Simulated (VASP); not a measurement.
# HfB2 (P6/mmm) in VASP: notebook

HfB2 is run at these levels: LDA; tasks: relaxation of cell and atoms.

Program: VASP 6.6.1. These are calculated values, not measurements. Logs are shortened: lines on timing, memory, paths and dates and some standing lists are left out, and cuts for length are marked.

**1. The cell of the first run**

The structure is hexagonal, space group P6/mmm (No. 191). The conventional cell has a = 3.104 Å, b = 3.104 Å, c = 3.419 Å, α = 90.00°, β = 90.00°, γ = 120.00°. Within 3.5 Å of Hf (site symmetry 6/mmm) lie 12 B at 2.48 Å and 8 Hf at 3.10 to 3.42 Å. B (site symmetry -6m2) has 3 B at 1.79 Å and 6 Hf at 2.48 Å within 2.5 Å.

**2. Relaxation of cell and atoms, LDA**

INCAR reads:

```
SYSTEM = HfB2
PREC     = Accurate       ! precision mode
ENCUT    = 500            ! plane-wave cutoff, eV
EDIFF    = 1E-7           ! SCF threshold, eV
ISMEAR   = 0              ! smearing method
SIGMA    = 0.05           ! smearing width, eV
LREAL    = .FALSE.        ! projectors in reciprocal space
LASPH    = .TRUE.         ! aspherical terms in the spheres
NELM     = 120            ! most SCF steps
ALGO     = Normal         ! electronic algorithm
ISIF     = 3              ! what is computed and relaxed
LWAVE    = .FALSE.        ! write WAVECAR
LCHARG   = .FALSE.        ! write CHGCAR
IBRION   = 2              ! ionic algorithm
NSW      = 80             ! ionic steps
EDIFFG   = -0.01          ! ionic threshold
GGA_COMPAT= .FALSE.      
NELMIN   = 4
```

KPOINTS reads:

```
regular mesh
0
G
  8 8 7
  0 0 0
```

POSCAR reads:

```
HfB2
1.0
    3.1043533733      0.0000000000      0.0000000000
   -1.5521766866      2.6884488836      0.0000000000
    0.0000000000      0.0000000000      3.4189775270
Hf B
1 2
Direct
    0.0000000000      0.0000000000      0.0000000000
    0.3333333333      0.6666666667      0.5000000000
    0.6666666667      0.3333333333      0.5000000000
```

Potentials or basis: VASP PAW LDA potentials, release 64 (Hf_pv, B).

Command:

```
$ cat potpaw_LDA.64/Hf_pv/POTCAR potpaw_LDA.64/B/POTCAR > POTCAR
$ mpirun -np 1 vasp_std > vasp.out
```

OUTCAR:

```text
SYSTEM = HfB2
   PREC = Accurate
   ENCUT = 500
   EDIFF = 1E-7
   ISMEAR = 0
   LREAL = .FALSE.
   LASPH = .TRUE.
   NELM = 120
   ISIF = 3
   IBRION = 2
   NSW = 80
   EDIFFG = -0.01
   NELMIN = 4

 ion  position               nearest neighbor table
   1  0.000  0.000  0.000-   2 2.48   3 2.48   2 2.48   3 2.48   2 2.48   2 2.48   3 2.48   3 2.48
                             3 2.48   3 2.48   2 2.48   2 2.48
   2  0.333  0.667  0.500-   3 1.79   3 1.79   3 1.79   1 2.48   1 2.48   1 2.48   1 2.48   1 2.48
                             1 2.48
   3  0.667  0.333  0.500-   2 1.79   2 1.79   2 1.79   1 2.48   1 2.48   1 2.48   1 2.48   1 2.48
                             1 2.48

  LATTYP: Found a hexagonal cell.
 ALAT       =     3.1043533733
 C/A-ratio  =     1.1013493362

  Lattice vectors:

 A1 = (   3.1043533733,   0.0000000000,   0.0000000000)
 A2 = (  -1.5521766866,   2.6884488836,   0.0000000000)
 A3 = (   0.0000000000,   0.0000000000,   3.4189775270)

Analysis of symmetry for initial positions (statically):
=====================================================================
 Subroutine PRICEL returns:
 Original cell was already a primitive cell.

 Routine SETGRP: Setting up the symmetry group for a
 hexagonal supercell.

 Subroutine GETGRP returns: Found 24 space group operations
 (whereof 24 operations were pure point group operations)
 out of a pool of 24 trial point group operations.

The static configuration has the point symmetry D_6h.

Analysis of symmetry for dynamics (positions and initial velocities):
=====================================================================
 Subroutine PRICEL returns:
 Original cell was already a primitive cell.

 Routine SETGRP: Setting up the symmetry group for a
 hexagonal supercell.

 Subroutine GETGRP returns: Found 24 space group operations
 (whereof 24 operations were pure point group operations)
 out of a pool of 24 trial point group operations.

The dynamic configuration has the point symmetry D_6h.

 Subroutine INISYM returns: Found 24 space group operations
 (whereof 24 operations are pure point group operations),
 and found     1 'primitive' translations

----------------------------------------------------------------------------------------

                                     Primitive cell

  volume of cell :      28.5344

[... 110 lines left out ...]
     AMIX_MAG =   1.60;   BMIX_MAG =  1.00
  volume/ion in A,a.u.               =       9.51        64.19
  Fermi-wavevector in a.u.,A,eV,Ry     =   1.349973  2.551079 24.795628  1.822427
  Thomas-Fermi vector in A             =   2.477516
   LORBIT       =      0    0 simple, 1 ext, 2 COOP (PROOUT), +10 PAW based schemes
   GGA     = CA    functional components
   LHFCALC =     F    Hartree Fock is set to
   AEXX    =    0.0000 exact exchange contribution
   IVDW    =     0    specifies the selected vdW correction
   LEPSILON=     F    determine dielectric tensor
   LRPA    =     F    only Hartree local field effects (RPA)
 conjugate gradient relaxation of ions
 non-spin polarized calculation
 Gauss-broadening in eV      SIGMA  =   0.05
  energy-cutoff  :      500.00
  volume of cell :       28.53
 maximum number of plane-waves:       739
 NGX is ok and might be reduce to    24

--------------------------------------- Ionic step        1  -------------------------------------------

 number of electron      16.0000000 magnetization

 Free energy of the ion-electron system (eV)
  ---------------------------------------------------
  ext. energy  EPLUGINS =         0.00000000
  ---------------------------------------------------
  free energy    TOTEN  =       -28.95035267 eV

  energy without entropy =      -28.94965021  energy(sigma->0) =      -28.95000144

------------------------ aborting loop because EDIFF is reached ----------------------------------------

  FORCE on cell =-STRESS in cart. coord.  units (eV):
  Direction    XX          YY          ZZ          XY          YZ          ZX
  --------------------------------------------------------------------------------------
  -------------------------------------------------------------------------------------
  Total        0.0869457      0.0869457      0.2006483      0.0000000     -0.0000000      0.0000000
  in kB        4.8819086      4.8819086     11.2661868      0.0000000     -0.0000000      0.0000000
  external PRESSURE =       7.0100013 kB  Pullay stress =       0.0000000 kB
[... 98 lines left out ...]
--------------------------------------- Ionic step        4  -------------------------------------------

 number of electron      16.0000000 magnetization

 Free energy of the ion-electron system (eV)
  ---------------------------------------------------
  ext. energy  EPLUGINS =         0.00000000
  ---------------------------------------------------
  free energy    TOTEN  =       -28.95058320 eV

  energy without entropy =      -28.94988929  energy(sigma->0) =      -28.95023624

 E-fermi :   8.1968     XC(G=0): -12.8992

 val. band max:        7.7828383966   @ k =   0.1250  -0.0000   0.4286
 cond. band min:       8.2121381399   @ k =   0.3750   0.1250   0.0000
 fundamental gap:      0.4292997433
 Fermi energy:         8.1968209067

 k-point     1 :       0.0000    0.0000    0.0000
  band No.  band energies     occupation
      1     -22.3992      2.00000
      2     -21.8358      2.00000
      3     -21.8358      2.00000
      4      -5.8070      2.00000
      5       4.8840      2.00000
      6       4.9706      2.00000
      7       4.9706      2.00000
      8       5.3328      2.00000
      9      12.0961      0.00000
     10      12.0961      0.00000
     11      12.8093      0.00000
     12      12.8093      0.00000
[... 331 lines left out ...]
 k-point    24 :       0.3750   -0.0000    0.2857
  band No.  band energies     occupation
      1     -22.5603      2.00000
      2     -22.4471      2.00000
      3     -21.9885      2.00000
      4      -2.6749      2.00000
      5       0.3755      2.00000
      6       3.6442      2.00000
      7       3.9516      2.00000
      8       5.2352      2.00000
      9       9.8327      0.00000
     10      12.1252      0.00000
     11      13.8064      0.00000
     12      14.3424      0.00000

 [... further k-points ...]

------------------------ aborting loop because EDIFF is reached ----------------------------------------

  FORCE on cell =-STRESS in cart. coord.  units (eV):
  Direction    XX          YY          ZZ          XY          YZ          ZX
  --------------------------------------------------------------------------------------
  -------------------------------------------------------------------------------------
  Total        0.0032446      0.0032446     -0.0042652      0.0000000     -0.0000000     -0.0000000
  in kB        0.1817085      0.1817085     -0.2388687      0.0000000     -0.0000000     -0.0000000
  external PRESSURE =       0.0415161 kB  Pullay stress =       0.0000000 kB
[... 18 lines left out ...]
  FREE ENERGIE OF THE ION-ELECTRON SYSTEM (eV)
  ---------------------------------------------------
  free  energy   TOTEN  =       -28.9505831975 eV

  energy  without entropy=      -28.9498892875  energy(sigma->0) =      -28.95023624

 reached required accuracy - stopping structural energy minimisation
```

OSZICAR:

```text
N       E                     dE             d eps       ncg     rms          rms(c)
DAV:   1     0.260349486172E+02    0.26035E+02   -0.83654E+03   960   0.123E+03
DAV:   2    -0.298619621787E+02   -0.55897E+02   -0.52016E+02  1184   0.238E+02
DAV:   3    -0.314639163725E+02   -0.16020E+01   -0.15728E+01  1276   0.316E+01
DAV:   4    -0.314787724661E+02   -0.14856E-01   -0.14794E-01  1172   0.292E+00
[... 43 lines left out ...]
DAV:   1    -0.289506177719E+02   -0.56862E-04   -0.25942E-03  1036   0.449E-01    0.514E-02
DAV:   2    -0.289505931923E+02    0.24580E-04   -0.38458E-05  1180   0.561E-02    0.217E-02
DAV:   3    -0.289505839679E+02    0.92243E-05   -0.10664E-05  1188   0.267E-02    0.821E-03
DAV:   4    -0.289505832638E+02    0.70412E-06   -0.97630E-07  1224   0.783E-03    0.681E-03
DAV:   5    -0.289505831975E+02    0.66291E-07   -0.79742E-08   644   0.237E-03
   4 F= -.28950583E+02 E0= -.28950236E+02  d E =-.222946E-04
```

CONTCAR:

```text
HfB2
   1.00000000000000
     3.1050384659916377    0.0000000000000127    0.0000000000000000
    -1.5525192329457966    2.6890421912748974    0.0000000000000000
     0.0000000000000000    0.0000000000000000    3.4263158438452375
  Hf              B
     1     2
Direct
     1.0000000000000000    0.0000000000000000    0.0000000000000000
     0.3333333332999970    0.6666666667000030    0.5000000000000000
     0.6666666667000030    0.3333333332999970    0.5000000000000000

  0.00000000E+00  0.00000000E+00  0.00000000E+00
  0.00000000E+00  0.00000000E+00  0.00000000E+00
  0.00000000E+00  0.00000000E+00  0.00000000E+00
```

Wall time 30 s (1 thread of Intel Xeon 8481C, shared host); peak memory 0.14 GiB.

What came out:

```yaml
Free_energy: -28.9506 eV
Relaxed_volume: 9.54 Å³/atom
Relaxed_cell: a = 3.105 Å, b = 3.105 Å, c = 3.426 Å, α = 90.00°, β = 90.00°, γ = 120.00°
Space_group_after_relaxing_to_0.1_Å: P6/mmm (No. 191)
Energy_gained_by_relaxing: 0.1 meV/atom
Ionic_steps: 4
Pressure_after_relaxing: 0.0 GPa
Band_gap_on_the_k_mesh: zero (bands 8 and 9 overlap by 0.36 eV)
```

The path:
```csv
step,energy change (eV),largest force (eV/Å),pressure (GPa),volume (Å³)
1,0.0000,0.0000,0.70,28.53
2,0.0001,0.0000,-0.95,28.71
3,-0.0002,0.0000,-0.08,28.62
4,-0.0002,0.0000,0.00,28.61
```

Final structure:
```cif
data_structure
_symmetry_space_group_name_H-M 'P 1'
_symmetry_Int_Tables_number 1
_cell_length_a 3.1050
_cell_length_b 3.1050
_cell_length_c 3.4263
_cell_angle_alpha 90.000
_cell_angle_beta 90.000
_cell_angle_gamma 120.000
_cell_volume 28.61
loop_
_atom_site_label
_atom_site_type_symbol
_atom_site_fract_x
_atom_site_fract_y
_atom_site_fract_z
_atom_site_occupancy
Hf1 Hf 0.00000 0.00000 0.00000 1
B1 B 0.33333 0.66667 0.50000 1
B2 B 0.66667 0.33333 0.50000 1
```

Levels at points of the mesh, in eV from the Fermi level:
```tsv
k point	band 5	band 6	band 7	band 8	band 9	band 10	band 11	band 12
(0.00, 0.00, 0.00)	-3.31	-3.23	-3.23	-2.86	3.90	3.90	4.61	4.61
(0.50, 0.00, 0.00)	-9.10	-4.45	-3.67	-3.21	2.03	2.56	5.62	5.65
```

Caveat: spin-orbit coupling is left out, which moves the levels of the heavy elements.

(Continued in part 2 of 2.)

The gap in the log of VASP goes by the Fermi energy; the results here count the filled bands.